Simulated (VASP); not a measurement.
BiBr3: electric field gradients with LDA

BiBr3:

```
Bi Br
1.0
     6.75600    0.00000    0.00000
     0.00000    9.84800    0.00000
    -2.83445    0.00000    7.93813
Bi Br
4 12
Direct
  0.96800 0.68580 0.31850
  0.03200 0.18580 0.18150
  0.03200 0.31420 0.68150
  0.96800 0.81420 0.81850
  0.21900 0.94260 0.19520
  0.78100 0.44260 0.30480
  0.78100 0.05740 0.80480
  0.21900 0.55740 0.69520
  0.22210 0.58090 0.17260
  0.77790 0.08090 0.32740
  0.77790 0.41910 0.82740
  0.22210 0.91910 0.67260
  0.66210 0.75220 0.03560
  0.33790 0.25220 0.46440
  0.33790 0.24780 0.96440
  0.66210 0.74780 0.53560
```

| Property | Result |
| --- | --- |
| Program | VASP 6.6.1 |
| Task | electric field gradients |
| Functional | LDA |
| Potentials or basis | VASP PAW LDA potentials, release 64 (Bi_d, Br) |
| Cutoff | 400 eV |
| k mesh | 5 × 3 × 4 |
| Occupations | fermi-dirac, width 0.02 eV |
| Spin | no spin polarisation |
| Dipole correction | no |
| Further INCAR settings | ALGO = Normal; EDIFF = 1e-08; NBANDS = 86 |

- Pressure: -1.2 GPa
- Largest force: 0.421 eV/Å
- Band gap on the k mesh: 2.57 eV (least direct gap 2.64 eV)
- Largest electric field gradient by atom: Bi -187.2; Br +302.7, +345.9, +329.3 (each value once) V/Å²

Forces on the atoms (eV/Å):
```
Bi  -0.016  0.198  0.371
Bi   0.016  0.198 -0.371
Bi   0.016 -0.198 -0.371
Bi  -0.016 -0.198  0.371
Br  -0.032 -0.240 -0.082
Br   0.032 -0.240  0.082
Br   0.032  0.240  0.082
Br  -0.032  0.240 -0.082
Br   0.107  0.012 -0.098
Br  -0.107  0.012  0.098
Br  -0.107 -0.012  0.098
Br   0.107 -0.012 -0.098
Br   0.052  0.063 -0.189
Br  -0.052  0.063  0.189
Br  -0.052 -0.063  0.189
Br   0.052 -0.063 -0.189
```

Stress tensor (GPa, compression positive):
```
-0.90  0.00  0.25
 0.00 -1.19  0.00
 0.25  0.00 -1.42
```

Levels at points of the mesh, in eV from the valence-band top:
```tsv
k point	band 68	band 69	band 70	band 71	band 72	band 73	band 74	band 75	band 76	band 77
(0.00, 0.00, 0.00)	-0.37	-0.35	-0.23	-0.07	-0.07	2.77	3.37	3.38	3.44	3.45
(0.00, 0.00, 0.50)	-0.24	-0.14	-0.14	-0.05	-0.05	3.14	3.14	3.27	3.27	3.60
```

Electric field gradients, principal values (V/Å²):
| atom | least | middle | greatest (by size) |
| --- | --- | --- | --- |
| 1 Bi | 7.328 | 179.905 | -187.233 |
| 2 Bi | 7.328 | 179.905 | -187.233 |
| 3 Bi | 7.328 | 179.905 | -187.233 |
| 4 Bi | 7.328 | 179.905 | -187.233 |
| 5 Br | -135.263 | -167.438 | 302.701 |
| 6 Br | -135.263 | -167.438 | 302.701 |
| 7 Br | -135.263 | -167.438 | 302.701 |
| 8 Br | -135.263 | -167.438 | 302.701 |
| 9 Br | -140.216 | -205.665 | 345.882 |
| 10 Br | -140.216 | -205.665 | 345.882 |
| 11 Br | -140.216 | -205.665 | 345.882 |
| 12 Br | -140.216 | -205.665 | 345.882 |
| 13 Br | -71.854 | -257.432 | 329.286 |
| 14 Br | -71.854 | -257.432 | 329.286 |
| 15 Br | -71.854 | -257.432 | 329.286 |
| 16 Br | -71.854 | -257.432 | 329.286 |

Run time: 33 min on 1 thread of Intel Xeon 8259CL (shared host), peak memory 0.64 GiB.

Caveat: without QUAD_EFG the Cq values of the log hold for a quadrupole moment of 1 mb, not for the nuclei; spin-orbit coupling is left out, which moves the levels of the heavy elements. LDA gaps usually lie below the measured ones, often by a third to a half.
